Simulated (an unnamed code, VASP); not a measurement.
Mg3CdS4 in VASP and in the unnamed code

```xyz
8
Lattice="4.0827 0.0004 -0.0009 0.0004 4.0832 0.0003 -0.0034 0.0010 11.4279" Properties=species:S:1:pos:R:3 pbc="T T T"
Mg   -0.0009    0.0001    8.5060
Mg   -0.0013    0.0001    2.9219
Mg    2.0390    2.0423    5.7139
Cd    2.0416    2.0428    0.0006
S     2.0398    0.0008    1.5391
S    -0.0011    2.0419    4.3171
S     2.0399    0.0008    7.1090
S     4.0800    2.0423    9.8879
```

Change from the starting cell: cell x1, atoms moved at random (sigma 0.05 Å) and cell strained at random (1.5 %), then relaxed without symmetry.

Alike in both runs: functional PBE; k mesh 4 × 4 × 1; occupations gaussian, width 0.1 eV; no spin polarisation.

The unnamed code relaxed the structure, and its values are those at the end. VASP's run is a single point on that final structure, the one shown.

|  | VASP | unnamed code |
| --- | --- | --- |
| version | VASP 6.6.1 | unnamed code |
| potentials or method | VASP PAW PBE potentials, release 64 (Mg, Cd, S) | scalar-relativistic, plane waves, PAW |
| plane-wave cutoff (eV) | 600 | 420 |
| valence electrons in the cell | 42 | 74 |

The unnamed code gave:

| Item | Value |
| --- | --- |
| gap on the k mesh at the Fermi level (eV) | 2.53 |
| least direct gap on the mesh (eV) | 2.53 |
| pressure (GPa) | 0.0 |
| rms of the force components (eV/Å) | 0.003 |

**Question.** Estimate VASP's values.

**Answer.** gap on the k mesh at the Fermi level (eV): 2.53; least direct gap on the mesh (eV): 2.53; pressure (GPa): 0.0; rms of the force components (eV/Å): 0.014.

VASP's potentials hold 42 valence electrons a cell and the unnamed code's 74, so a difference there can come from the potentials and not from the codes.

The k mesh is coarse, so the values compare programs but aren't converged.

Time and hardware:

|  | VASP | unnamed code |
| --- | --- | --- |
| wall time | not given | 18 s |
| run on | 1 core | 1 thread |
| processor | Intel Xeon 8259CL | Intel Xeon 6975P-C (Granite Rapids) |
| launch command | `mpirun -np 1 vasp_std > vasp.out` | `dft run input.yaml --threads 1 --pin off --max-ram 2560MiB --backend cpu --events-out ev --progress --plain --runs-dir out` |

Each run was timed once on a shared host, so it is rough. The unnamed code's time covers its whole relaxation, of 5 steps. The unnamed code was a development build.
